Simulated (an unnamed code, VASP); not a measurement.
**RbCl in VASP and in the unnamed code**

```
CELL_PARAMETERS angstrom
0.00000 3.29568 3.29568
3.29568 0.00000 3.29568
3.29568 3.29568 0.00000
ATOMIC_POSITIONS crystal
Rb 0.00000 0.00000 0.00000
Cl 0.50000 0.50000 0.50000
```

Alike in both runs: task single point; functional PBE; k mesh 7 × 7 × 7; occupations fermi-dirac, width 0.05 eV; no spin polarisation.

```csv
,VASP,unnamed code
version,VASP 6.6.1,unnamed code
potentials or method,"VASP PAW PBE potentials, release 64 (Rb_sv, Cl)",unnamed-code PAW
plane-wave cutoff (eV),500,420
valence electrons in the cell,16,16
```

|  | VASP | unnamed code | unnamed code less VASP |
| --- | --- | --- | --- |
| gap on the k mesh at the Fermi level (eV) | 4.98 | 4.99 | +0.003 |
| least direct gap on the mesh (eV) | 4.98 | 4.99 | +0.003 |
| pressure (GPa) | 0.8 | 0.8 | 0.00 |

Noted on the unnamed code's run: odd divisions of the mesh miss points on the zone boundary, where band edges often lie, so the gap on the mesh can be too wide.

Time and hardware:

|  | VASP | unnamed code |
| --- | --- | --- |
| wall time | not given | 0.82 s |
| run on | 1 core | 1 thread |
| processor | AMD EPYC 7R13 | Intel Xeon at 2.3 GHz |
| launch command | `mpirun -np 1 vasp_std > vasp.out` | `dft run input.yaml --threads 1 --pin off --max-ram 3584MiB --backend cpu --events-out ev --progress --plain --runs-dir out` |

Each time is that of a single run on a host shared with other jobs, which can slow it. A time includes anything else that the run computed. The unnamed code was a development build.
